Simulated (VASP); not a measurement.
MnS: electric field gradients with PBE

Crystal: MnS.

```
CELL_PARAMETERS angstrom
0.00000 2.84591 2.84591
2.84591 0.00000 2.84591
2.84591 2.84591 0.00000
ATOMIC_POSITIONS crystal
Mn 0.00000 0.00000 0.00000
S 0.75000 0.75000 0.75000
```

This cell differs from its parent crystal: volume scaled by 1.05.

```
Program                : VASP 6.6.1
Task                   : electric field gradients
Functional             : PBE
Potentials or basis    : VASP PAW PBE potentials, release 64 (Mn_pv, S)
Cutoff                 : 520 eV
k mesh                 : 10 × 10 × 10
Occupations            : fermi-dirac, width 0.05 eV
Spin                   : collinear spin, ferromagnetic start
Starting moments       : [4.0, 0.0] μB
Dipole correction      : no
Further INCAR settings : ALGO = Normal; EDIFF = 1e-08; NBANDS = 20
```

The pressure is -1.4 GPa, the net moment is 4.98 μB per cell and the site moments are Mn +4.38; S +0.09 μB. The valence electrons inside the program's atomic spheres are Mn 11.33; S 3.75.

Levels at points of the mesh, in eV from the Fermi level:
Spin up:
```
           k point  band 8  band 9  band 10  band 11  band 12  band 13  band 14  band 15  band 16  band 17
(0.00, 0.00, 0.00)   -3.24   -3.24     0.05     0.05     0.05     0.75     5.73     5.73     5.73    10.47
(0.50, 0.00, 0.00)   -3.15   -3.15    -2.96    -0.89    -0.89     2.75     6.15     6.15     6.59    10.64
(0.50, 0.50, 0.00)   -3.21   -3.05    -2.77    -2.20    -2.20     2.66     4.17     8.70    10.29    10.29
```
Spin down:
```tsv
k point	band 4	band 5	band 6	band 7	band 8	band 9	band 10	band 11
(0.00, 0.00, 0.00)	-13.39	-3.17	-3.17	-3.17	0.85	0.85	1.80	2.87
(0.50, 0.00, 0.00)	-12.81	-4.95	-3.11	-3.11	0.91	0.97	0.97	1.98
(0.50, 0.50, 0.00)	-12.63	-4.87	-3.23	-3.23	0.12	0.86	1.24	1.31
```

Wall time 95 s on 1 thread of Intel Xeon 6975P-C, on a shared host, peak memory 0.22 GiB.

Caveat: without QUAD_EFG the Cq values of the log hold for a quadrupole moment of 1 mb, not for the nuclei; a cell with one magnetic atom can't hold antiferromagnetic order, which such compounds often take; semilocal functionals often make such compounds metallic where correlation or magnetic order opens a gap, which also shifts bond lengths.
